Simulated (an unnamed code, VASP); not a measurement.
# One calculation of Li2SiN3, two programs

INCAR

```
SYSTEM = Li2SiN3
PREC     = Accurate       ! precision mode
ENCUT    = 520            ! plane-wave cutoff, eV
EDIFF    = 1E-6           ! SCF threshold, eV
ISMEAR   = 0              ! smearing method
SIGMA    = 0.1            ! smearing width, eV
LREAL    = .FALSE.        ! projectors in reciprocal space
LASPH    = .TRUE.         ! aspherical terms in the spheres
NELM     = 150            ! most SCF steps
ALGO     = Normal         ! electronic algorithm
ISIF     = 2              ! what is computed and relaxed
LWAVE    = .FALSE.        ! write WAVECAR
LCHARG   = .FALSE.        ! write CHGCAR
ISPIN    = 2              ! spin polarisation
MAGMOM   = 0 0 0 0 0 0 1 1 1 1 1 1 ! initial moments
LORBIT   = 11             ! projections on sites
GGA      = PE             ! functional
NBANDS   = 41             ! bands
```

The input KPOINTS:

```
regular mesh
0
G
  4 4 4
  0 0 0
```

Contents of POSCAR:

```
Li2SiN3
1.0
    2.8530818972     -4.4307932764      0.0000000000
    2.8530818972      4.4307932764      0.0000000000
   -2.4449843129      0.0000000000      4.9465735496
Li Si N
4 2 6
Direct
    0.8277394294      0.2076935077      0.5161722430
    0.2076935077      0.8277394294      0.0161722430
    0.4932153492      0.4482205462      0.9356104609
    0.4482205462      0.4932153492      0.4356104609
    0.8902669978      0.0840651405      0.9900740624
    0.0840651405      0.8902669978      0.4900740624
    0.4441817586      0.9053637360      0.5939859782
    0.9053637360      0.4441817586      0.0939859782
    0.0799154453      0.0674883350      0.7862628133
    0.0674883350      0.0799154453      0.2862628133
    0.4969226061      0.8049271480      0.8028944423
    0.8049271480      0.4969226061      0.3028944423
```

Input for the unnamed code:

```yaml
crystal:
  lattice:
    - [2.8530818972, -4.4307932764, 0.0]
    - [2.8530818972, 4.4307932764, 0.0]
    - [-2.4449843129, 0.0, 4.9465735496]
  atoms:
    - { symbol: Li, position: [0.8277394294, 0.2076935077, 0.516172243] }
    - { symbol: Li, position: [0.2076935077, 0.8277394294, 0.016172243] }
    - { symbol: Li, position: [0.4932153492, 0.4482205462, 0.9356104609] }
    - { symbol: Li, position: [0.4482205462, 0.4932153492, 0.4356104609] }
    - { symbol: Si, position: [0.8902669978, 0.0840651405, 0.9900740624] }
    - { symbol: Si, position: [0.0840651405, 0.8902669978, 0.4900740624] }
    - { symbol: "N", position: [0.4441817586, 0.905363736, 0.5939859782], spin: 1.0 }
    - { symbol: "N", position: [0.905363736, 0.4441817586, 0.0939859782], spin: 1.0 }
    - { symbol: "N", position: [0.0799154453, 0.067488335, 0.7862628133], spin: 1.0 }
    - { symbol: "N", position: [0.067488335, 0.0799154453, 0.2862628133], spin: 1.0 }
    - { symbol: "N", position: [0.4969226061, 0.804927148, 0.8028944423], spin: 1.0 }
    - { symbol: "N", position: [0.804927148, 0.4969226061, 0.3028944423], spin: 1.0 }
basis:
  ecutwfc: 420
kpoints:
  mp_grid: { grid: [4, 4, 4] }
hamiltonian:
  xc: pbe
scf:
  occupations: { method: gaussian, width: 0.1 }
  lower_state_search: "off"
output:
  forces: true
  stress: true
  eigenvalues: true
  populations: true
magnetization:
  spin_polarized: true
```

Alike in both runs: task single point; functional PBE; k mesh 4 × 4 × 4; occupations gaussian, width 0.1 eV; collinear spin.

|  | VASP | unnamed code |
| --- | --- | --- |
| version | VASP 6.6.1 | unnamed code |
| potentials or method | VASP PAW PBE potentials, release 64 (Li_sv, Si, N) | scalar-relativistic, plane waves, PAW |
| plane-wave cutoff (eV) | 520 | 420 |
| valence electrons in the cell | 50 | 50 |

The unnamed code gave:

```
gap on the k mesh at the Fermi level (eV)                     : none
rms of the force components (eV/Å)                            : 0.199
net moment per atom (μB)                                      : 0.16
size of the moment on the site where the two differ most (μB) : 0.23
```

**Question.** Which values does VASP return?

**Answer.** gap on the k mesh at the Fermi level (eV): none; rms of the force components (eV/Å): 0.223; net moment per atom (μB): 0.16; size of the moment on the site where the two differ most (μB): 0.32.

Site moments also hang on the region over which each program counts them. Atom by atom the forces differ by 0.034 eV/Å (rms over components). A gap of «none» marks a metal or a gap that the smearing closes. With one functional, cell and mesh, what is left measures potentials, basis and numerics.

Noted on VASP's run: the cutoff is under 1.25 times that of the potentials, so the pressure is a little rough.

Run times:

|  | unnamed code | VASP |
| --- | --- | --- |
| wall time | 37 s | not given |
| run on | 1 thread | 1 core |
| processor | Intel Xeon Platinum 8259CL (Skylake/Cascade Lake) | AMD EPYC 9R45 (Zen 5) |
| launch command | `dft run input.yaml --threads 1 --pin off --max-ram 2560MiB --backend cpu --events-out ev --progress --plain --runs-dir out` | `mpirun -np 1 vasp_std > vasp.out` |

Each time is that of a single run on a host shared with other jobs, which can slow it. A run may also have computed things that aren't shown. The unnamed code was a development build.
